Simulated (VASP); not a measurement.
# MgSn2N2 in VASP: notebook

MgSn2N2 is run at these levels: PBE; tasks: single point, relaxation of cell and atoms.

All numbers are computed with VASP 6.6.1; they aren't measurements. Logs are shortened: lines on timing, memory, paths and dates and some standing lists are left out, and cuts for length are marked.

## (1) The cell of the first run

It takes space group P-3m1 (No. 164, trigonal). Conventional cell: a = 3.251 Å, b = 3.251 Å, c = 9.135 Å, α = 90.00°, β = 90.00°, γ = 120.00°. Within 3.0 Å of Mg (site symmetry -3m) lie 6 N at 2.29 Å. Sn (site symmetry 3m) has 3 N at 2.28 Å within 3.0 Å. Within 3.0 Å of N (site symmetry 3m) lie 3 Sn at 2.28 Å and 3 Mg at 2.29 Å.

## (2) Single point, PBE

The input, INCAR:

```
PREC     = Accurate       # precision mode
ENCUT    = 600            # plane-wave cutoff, eV
EDIFF    = 1E-6           # SCF threshold, eV
ISMEAR   = 0              # smearing method
SIGMA    = 0.15           # smearing width, eV
LREAL    = False          # projectors in reciprocal space
LASPH    = True           # aspherical terms in the spheres
NELM     = 120            # most SCF steps
ALGO     = Normal         # electronic algorithm
ISIF     = 2              # what is computed and relaxed
LWAVE    = False          # write WAVECAR
LCHARG   = False          # write CHGCAR
GGA      = PE             # functional
NBANDS   = 28             # bands
GGA_COMPAT= False
```

The input, KPOINTS:

```
regular mesh
0
Gamma
  4 4 2
```

The input, POSCAR:

```
MgSn2N2
1.0
    3.2510330024      0.0000000000      0.0000000000
   -1.6255165012      2.8154771686      0.0000000000
    0.0000000000      0.0000000000      9.1349419434
Mg Sn N
1 2 2
Direct
    0.0000000000      0.0000000000      0.0000000000
    0.6666666667      0.3333333333      0.2867842343
    0.3333333333      0.6666666667      0.7132157657
    0.3333333333      0.6666666667      0.1441456729
    0.6666666667      0.3333333333      0.8558543271
```

Potentials or basis: VASP PAW PBE potentials, release 64 (Mg, Sn_d, N).

Run with:

```sh
> cat potpaw_PBE.64/Mg/POTCAR potpaw_PBE.64/Sn_d/POTCAR potpaw_PBE.64/N/POTCAR > POTCAR
> mpirun -np 1 vasp_std > vasp.out
```

OUTCAR:

```text
PREC = Accurate
   ENCUT = 600
   EDIFF = 1E-6
   ISMEAR = 0
   LREAL = False
   LASPH = True
   NELM = 120
   ISIF = 2
   GGA = PE

 ion  position               nearest neighbor table
   1  0.000  0.000  0.000-   4 2.29   5 2.29   4 2.29   5 2.29   5 2.29   4 2.29   2 3.22   3 3.22
                             3 3.22   2 3.22   3 3.22   2 3.22
   2  0.667  0.333  0.287-   4 2.28   4 2.28   4 2.28   1 3.22   1 3.22   1 3.22
   3  0.333  0.667  0.713-   5 2.28   5 2.28   5 2.28   1 3.22   1 3.22   1 3.22
   4  0.333  0.667  0.144-   2 2.28   2 2.28   2 2.28   1 2.29   1 2.29   1 2.29
   5  0.667  0.333  0.856-   3 2.28   3 2.28   3 2.28   1 2.29   1 2.29   1 2.29

  LATTYP: Found a hexagonal cell.
 ALAT       =     3.2510330024
 C/A-ratio  =     2.8098582625

  Lattice vectors:

 A1 = (   3.2510330024,   0.0000000000,   0.0000000000)
 A2 = (  -1.6255165012,   2.8154771686,   0.0000000000)
 A3 = (   0.0000000000,   0.0000000000,   9.1349419434)

Analysis of symmetry for initial positions (statically):
=====================================================================
 Subroutine PRICEL returns:
 Original cell was already a primitive cell.

 Routine SETGRP: Setting up the symmetry group for a
 hexagonal supercell.

 Subroutine GETGRP returns: Found 12 space group operations
 (whereof 12 operations were pure point group operations)
 out of a pool of 24 trial point group operations.

The static configuration has the point symmetry D_3d.

Analysis of symmetry for dynamics (positions and initial velocities):
=====================================================================
 Subroutine PRICEL returns:
 Original cell was already a primitive cell.

 Routine SETGRP: Setting up the symmetry group for a
 hexagonal supercell.

 Subroutine GETGRP returns: Found 12 space group operations
 (whereof 12 operations were pure point group operations)
 out of a pool of 24 trial point group operations.

The dynamic configuration has the point symmetry D_3d.

 Subroutine INISYM returns: Found 12 space group operations
 (whereof 12 operations are pure point group operations),
 and found     1 'primitive' translations

----------------------------------------------------------------------------------------

                                     Primitive cell

  volume of cell :      83.6140

  direct lattice vectors                    reciprocal lattice vectors
     3.251033002  0.000000000  0.000000000     0.307594540  0.177589790  0.000000000
    -1.625516501  2.815477169  0.000000000     0.000000000  0.355179581  0.000000000
     0.000000000  0.000000000  9.134941943     0.000000000  0.000000000  0.109469771

  length of vectors
     3.251033002  3.251033002  9.134941943     0.355179581  0.355179581  0.109469771

  position of ions in fractional coordinates (direct lattice)
     0.000000000  0.000000000  0.000000000
     0.666666667  0.333333333  0.286784234
     0.333333333  0.666666667  0.713215766
     0.333333333  0.666666667  0.144145673
     0.666666667  0.333333333  0.855854327

  ion indices of the primitive-cell ions
   primitive index   ion index
                 1           1
                 2           2
                 3           3
                 4           4
                 5           5

----------------------------------------------------------------------------------------

 KPOINTS: regular mesh

Automatic generation of k-mesh.
 Grid dimensions read from file:
 generate k-points for:    4    4    2

 Generating k-lattice:

  Cartesian coordinates                     Fractional coordinates (reciprocal lattice)
     0.076898635  0.044397448  0.000000000     0.250000000  0.000000000  0.000000000
     0.000000000  0.088794895  0.000000000     0.000000000  0.250000000  0.000000000
     0.000000000  0.000000000  0.054734885     0.000000000  0.000000000  0.500000000

  Length of vectors
     0.088794895  0.088794895  0.054734885

  Shift w.r.t. Gamma in fractional coordinates (k-lattice)
     0.000000000  0.000000000  0.000000000

 Subroutine IBZKPT returns following result:
 ===========================================

 Found      8 irreducible k-points:

 Following reciprocal coordinates:
            Coordinates               Weight
  0.000000  0.000000  0.000000      1.000000
  0.250000 -0.000000  0.000000      6.000000
  0.500000 -0.000000  0.000000      3.000000
  0.250000  0.250000  0.000000      6.000000
  0.000000  0.000000  0.500000      1.000000
  0.250000 -0.000000  0.500000      6.000000
  0.500000 -0.000000  0.500000      3.000000
  0.250000  0.250000  0.500000      6.000000
   k-points           NKPTS =      8   k-points in BZ     NKDIM =      8   number of bands    NBANDS=     28
   number of dos      NEDOS =    301   number of ions     NIONS =      5
   total plane-waves  NPLWV =  62720
   dimension x,y,z NGX =    28 NGY =   28 NGZ =   80
   dimension x,y,z NGXF=    56 NGYF=   56 NGZF=  160
   ions per type =               1   2   2
   NGX,Y,Z   is equivalent  to a cutoff of  14.32, 14.32, 14.56 a.u.
   NGXF,Y,Z  is equivalent  to a cutoff of  28.64, 28.64, 29.12 a.u.
 SYSTEM =  unknown system
   PREC   = accura    normal or accurate (medium, high low for compatibility)
   ISTART =      0    job   : 0-new  1-cont  2-samecut
   ICHARG =      2    charge: 1-file 2-atom 10-const
   ISPIN  =      1    spin polarized calculation?
   LNONCOLLINEAR =      F non collinear calculations
   LSORBIT =      F    spin-orbit coupling
   LASPH  =      T    aspherical Exc in radial PAW
   ENCUT  =  600.0 eV  44.10 Ry    6.64 a.u.   6.49  6.49 18.24*2*pi/ulx,y,z
   NELM   =    120;   NELMIN=  2; NELMDL= -5     # of ELM steps
   EDIFF  = 0.1E-05   stopping-criterion for ELM
   LREAL  =      F    real-space projection
   EDIFFG = 0.1E-04   stopping-criterion for IOM
   NSW    =      0    number of steps for IOM
   IBRION =     -1    ionic relax: 0-MD 1-quasi-New 2-CG
   NFREE  =      0    steps in history (QN), initial steepest desc. (CG)
   ISIF   =      2    stress and relaxation
   ISYM   =      2    0-nonsym 1-usesym 2-fastsym
   POTIM  = 0.5000    time-step for ionic-motion
   TEBEG  =    0.0;   TEEND  =   0.0 temperature during run
   PSTRESS=    0.0 pullay stress
   NELECT =      40.0000    total number of electrons
   NUPDOWN=      -1.0000    fix difference up-down
   EMIN   =  10.00;   EMAX   =-10.00  energy-range for DOS
   EFERMI =   0.00;   METHOD = LEGACY
   ISMEAR =     0;   SIGMA  =   0.15  broadening in eV -4-tet -1-fermi 0-gaus
   EFERMI_NEDOS =   21; number of points for ismear=-14 and -15
   IALGO  =     38    algorithm
   IMIX   =      4    mixing-type and parameters
     AMIX     =   0.40;   BMIX     =  1.00
     AMIX_MAG =   1.60;   BMIX_MAG =  1.00
  volume/ion in A,a.u.               =      16.72       112.85
  Fermi-wavevector in a.u.,A,eV,Ry     =   1.280369  2.419546 22.304635  1.639344
  Thomas-Fermi vector in A             =   2.412801
   LORBIT       =      0    0 simple, 1 ext, 2 COOP (PROOUT), +10 PAW based schemes
   GGA     = PE    functional components
   LHFCALC =     F    Hartree Fock is set to
   AEXX    =    0.0000 exact exchange contribution
   IVDW    =     0    specifies the selected vdW correction
   LEPSILON=     F    determine dielectric tensor
   LRPA    =     F    only Hartree local field effects (RPA)
 non-spin polarized calculation
 Gauss-broadening in eV      SIGMA  =   0.15
  energy-cutoff  :      600.00
  volume of cell :       83.61
 maximum number of plane-waves:      2845
 NGX is ok and might be reduce to    28
   NGX = 13   NGY = 13   NGZ = 37

 number of electron      40.0000007 magnetization

 Free energy of the ion-electron system (eV)
  ---------------------------------------------------
  ext. energy  EPLUGINS =         0.00000000
  ---------------------------------------------------
  free energy    TOTEN  =       -26.43927201 eV

  energy without entropy =      -26.43927051  energy(sigma->0) =      -26.43927126

 E-fermi :   6.6963     XC(G=0): -10.3269

 val. band max:        6.2568553988   @ k =   0.0000   0.0000   0.0000
 cond. band min:       7.1535268728   @ k =   0.5000  -0.0000   0.0000
 fundamental gap:      0.8966714740
 Fermi energy:         6.6962675036

 k-point     1 :       0.0000    0.0000    0.0000
  band No.  band energies     occupation
      1     -14.6881      2.00000
      2     -14.6881      2.00000
      3     -14.6878      2.00000
      4     -14.6878      2.00000
      5     -14.6052      2.00000
      6     -14.6002      2.00000
[... 20 lines left out ...]
     27      14.6489      0.00000
     28      15.5522      0.00000

 k-point     2 :       0.2500   -0.0000    0.0000
  band No.  band energies     occupation
      1     -14.7388      2.00000
      2     -14.7380      2.00000
      3     -14.5852      2.00000
      4     -14.5850      2.00000
      5     -14.5664      2.00000
      6     -14.5635      2.00000
[... 20 lines left out ...]
     27      14.1618      0.00000
     28      14.8253      0.00000

 k-point     3 :       0.5000   -0.0000    0.0000
  band No.  band energies     occupation
      1     -14.8014      2.00000
      2     -14.8002      2.00000
      3     -14.6355      2.00000
      4     -14.6317      2.00000
      5     -14.5131      2.00000
      6     -14.5102      2.00000
[... 20 lines left out ...]
     27      13.4460      0.00000
     28      15.0331      0.00000

 k-point     4 :       0.2500    0.2500    0.0000
  band No.  band energies     occupation
      1     -14.7224      2.00000
      2     -14.7217      2.00000
      3     -14.6045      2.00000
      4     -14.6032      2.00000
      5     -14.5631      2.00000
      6     -14.5630      2.00000
[... 20 lines left out ...]
     27      14.2408      0.00000
     28      14.7204      0.00000

 k-point     5 :       0.0000    0.0000    0.5000
  band No.  band energies     occupation
      1     -14.6881      2.00000
      2     -14.6881      2.00000
      3     -14.6878      2.00000
      4     -14.6878      2.00000
      5     -14.6044      2.00000
      6     -14.6010      2.00000
[... 20 lines left out ...]
     27      14.7447      0.00000
     28      15.0456      0.00000

 k-point     6 :       0.2500   -0.0000    0.5000
  band No.  band energies     occupation
      1     -14.7386      2.00000
      2     -14.7382      2.00000
      3     -14.5852      2.00000
      4     -14.5850      2.00000
      5     -14.5665      2.00000
      6     -14.5636      2.00000
[... 20 lines left out ...]
     27      14.0534      0.00000
     28      14.5003      0.00000

 k-point     7 :       0.5000   -0.0000    0.5000
  band No.  band energies     occupation
      1     -14.8012      2.00000
      2     -14.8004      2.00000
      3     -14.6352      2.00000
      4     -14.6321      2.00000
      5     -14.5130      2.00000
      6     -14.5104      2.00000
[... 20 lines left out ...]
     27      13.1351      0.00000
     28      13.9789      0.00000

 k-point     8 :       0.2500    0.2500    0.5000
  band No.  band energies     occupation
      1     -14.7221      2.00000
      2     -14.7219      2.00000
      3     -14.6042      2.00000
      4     -14.6036      2.00000
      5     -14.5634      2.00000
      6     -14.5627      2.00000
[... 20 lines left out ...]
     27      14.1366      0.00000
     28      14.3495      0.00000

------------------------ aborting loop because EDIFF is reached ----------------------------------------

  FORCE on cell =-STRESS in cart. coord.  units (eV):
  Direction    XX          YY          ZZ          XY          YZ          ZX
  --------------------------------------------------------------------------------------
  -------------------------------------------------------------------------------------
  Total       -0.0372372     -0.0372372      0.0949657     -0.0000000     -0.0000000      0.0000000
  in kB       -0.7135234     -0.7135234      1.8196935     -0.0000000     -0.0000000      0.0000000
  external PRESSURE =       0.1308822 kB  Pullay stress =       0.0000000 kB

 VOLUME and BASIS-vectors are now :
 -----------------------------------------------------------------------------
  energy-cutoff  :      600.00
  volume of cell :       83.61
      direct lattice vectors                 reciprocal lattice vectors
     3.251033002  0.000000000  0.000000000     0.307594540  0.177589790  0.000000000
    -1.625516501  2.815477169  0.000000000     0.000000000  0.355179581  0.000000000
     0.000000000  0.000000000  9.134941943     0.000000000  0.000000000  0.109469771

 POSITION                                       TOTAL-FORCE (eV/Angst)
 -----------------------------------------------------------------------------------
      0.00000      0.00000      0.00000         0.000000      0.000000      0.000000
      1.62552      0.93849      2.61976        -0.000000      0.000000      0.024110
     -0.00000      1.87698      6.51518         0.000000      0.000000     -0.024110
     -0.00000      1.87698      1.31676        -0.000000      0.000000     -0.041014
      1.62552      0.93849      7.81818         0.000000     -0.000000      0.041014
 -----------------------------------------------------------------------------------
    total drift:                                0.000000     -0.000000      0.000000

  FREE ENERGIE OF THE ION-ELECTRON SYSTEM (eV)
  ---------------------------------------------------
  free  energy   TOTEN  =       -26.4392720097 eV

  energy  without entropy=      -26.4392705133  energy(sigma->0) =      -26.43927126
```

Wall time 38 s (1 thread of Intel Xeon 8481C, shared host); peak memory 0.25 GiB.

What came out:

```yaml
Free_energy: -26.4393 eV
Pressure: 0.0 GPa
Largest_force: 0.041 eV/Å
Band_gap_on_the_k_mesh: 0.90 eV (least direct gap 1.50 eV)
```

Forces in eV/Å, atoms in the order of the input:
```
Mg   0.000  0.000  0.000
Sn   0.000  0.000  0.024
Sn   0.000  0.000 -0.024
N    0.000  0.000 -0.041
N    0.000  0.000  0.041
```

Stress tensor (GPa, compression positive):
```
-0.07  0.00  0.00
 0.00 -0.07  0.00
 0.00  0.00  0.18
```

Levels at points of the mesh, in eV from the valence-band top:
```tsv
k point	band 16	band 17	band 18	band 19	band 20	band 21	band 22	band 23	band 24	band 25
(0.00, 0.00, 0.00)	-1.09	-1.09	-0.80	-0.80	0.00	1.50	3.20	7.71	8.29	8.29
(0.50, 0.00, 0.00)	-3.49	-2.24	-1.88	-1.48	-0.86	0.90	1.64	4.73	5.17	6.41
(0.00, 0.00, 0.50)	-1.24	-1.09	-1.09	-0.81	-0.81	2.36	3.02	7.35	8.20	8.20
(0.50, 0.00, 0.50)	-3.56	-2.23	-1.89	-1.73	-0.92	0.98	2.01	4.04	6.07	6.67
```

Caveat: the k points lie up to 0.56 Å⁻¹ apart; spin-orbit coupling is left out, which moves the levels of the heavy elements. A k mesh can miss the band edges.

## (3) Single point, PBE

This run uses another cell than the first one, of 17.93 Å³/atom.

The input, INCAR:

```
ALGO = Normal
EDIFF = 1E-6
ENCUT = 600
GGA = PE
GGA_COMPAT = False
ISIF = 2
ISMEAR = 0
LASPH = True
LCHARG = False
LREAL = False
LWAVE = False
NBANDS = 28
NELM = 120
PREC = Accurate
SIGMA = 0.15
```

The input, KPOINTS:

```
k-points
0
Gamma
  3 3 2
```

The input, POSCAR:

```
MgSn2N2
1.0
    3.5740889208     -0.0088234374      0.0122553570
   -1.7769009085      3.0850087318     -0.0066071505
   -0.0395067250     -0.0437754750      8.1414392383
Mg Sn N
1 2 2
Direct
    0.5000000000      0.5000000000      0.0000000000
    0.8341743642      0.1679791122      0.6345405216
    0.1658256358      0.8320208878      0.3654594784
    0.8364370278      0.1717963749      0.8766350954
    0.1635629722      0.8282036251      0.1233649046
```

Potentials or basis: VASP PAW PBE potentials, release 64 (Mg, Sn_d, N).

Run with:

```sh
> cat potpaw_PBE.64/Mg/POTCAR potpaw_PBE.64/Sn_d/POTCAR potpaw_PBE.64/N/POTCAR > POTCAR
> mpirun -np 1 vasp_std > vasp.out
```

It took 54 s on 1 thread of Intel Xeon (Emerald Rapids), shared host; peak memory 0.24 GiB.

The run converged. Its results:

```
Free energy            : -24.0974 eV
Pressure               : -0.3 GPa
Largest force          : 0.032 eV/Å
Band gap on the k mesh : zero (bands 20 and 21 overlap by 1.51 eV)
```

Forces in eV/Å, atoms in the order of the input:
```
Mg   0.000  0.000  0.000
Sn   0.000 -0.002  0.032
Sn   0.000  0.002 -0.032
N    0.004  0.018  0.011
N   -0.004 -0.018 -0.011
```

Stress tensor (GPa, compression positive):
```
-0.34  0.01  0.00
 0.01 -0.35 -0.03
 0.00 -0.03 -0.08
```

Levels at points of the mesh, in eV from the Fermi level:
```csv
k point,band 16,band 17,band 18,band 19,band 20,band 21,band 22,band 23,band 24,band 25
"(0.00, 0.00, 0.00)",-0.62,-0.60,0.01,0.08,1.04,2.92,4.90,4.96,6.00,6.81
"(0.00, 0.00, 0.50)",-0.72,-0.58,-0.56,-0.04,0.03,4.25,4.97,5.04,5.66,6.71
```

Caveat: the k points lie up to 0.68 Å⁻¹ apart, too coarse for converged energies and pressures of a metal; spin-orbit coupling is left out, which moves the levels of the heavy elements.

(Continued in part 2 of 2.)

The gap in the log of VASP goes by the Fermi energy; the results here count the filled bands.